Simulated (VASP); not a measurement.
Input of a VASP 6.6.1 run:

File POSCAR:

```
BN
1.0
    0.0000000000      1.6754283811      1.6754283811
    1.6754283811      0.0000000000      1.6754283811
    1.6754283811      1.6754283811      0.0000000000
B N
1 1
Direct
    0.0000000000      0.0000000000      0.0000000000
    0.2500000000      0.2500000000      0.2500000000
```

Contents of INCAR.step1:

```
SYSTEM = BN
PREC = Accurate
ENCUT = 660
ISMEAR = -1
SIGMA = 0.08
LREAL = .False.
LASPH = .True.
NELM = 120
NBANDS = 11
GGA = PE
ALGO = Normal
EDIFF = 1E-5
LWAVE = .True.
LCHARG = .False.
GGA_COMPAT = .False.
```

File INCAR.step2:

```
SYSTEM = BN
PREC = Accurate
ENCUT = 660
EDIFF = 1E-6
ISMEAR = -1
SIGMA = 0.08
LREAL = .False.
LASPH = .True.
NELM = 120
ALGO = Normal
ISIF = 2
LWAVE = .False.
LCHARG = .False.
METAGGA = R2SCAN
LMIXTAU = .True.
NBANDS = 11
ISTART = 1
GGA_COMPAT = .False.
```

The input KPOINTS:

```
Automatic mesh
0
Gamma
  15 15 15
  0 0 0
```

Potentials or basis: VASP PAW PBE potentials, release 64 (B, N).

Launch:

```bash
$ cat potpaw_PBE.64/B/POTCAR potpaw_PBE.64/N/POTCAR > POTCAR
$ cp INCAR.step1 INCAR
$ mpirun -np 1 vasp_std > vasp.out
$ cp INCAR.step2 INCAR
$ mpirun -np 1 vasp_std > vasp.out
```

Task: What does it give for the band gap on the k mesh?

Result: 5.29 eV (least direct gap 10.64 eV).

Task: Estimate the pressure.

Result: 132.8 GPa.

Caveat: the cell stands under pressure; the PAW data sets were made with another functional, which shifts forces and pressure a little; an odd mesh through Γ misses points on the zone boundary, where band edges can lie.

Cost: the r2SCAN single point behind this (2 atoms in its input) took 60 s (wall time) on one MPI rank of Intel Xeon 8481C. The host was shared, so the time is rough.
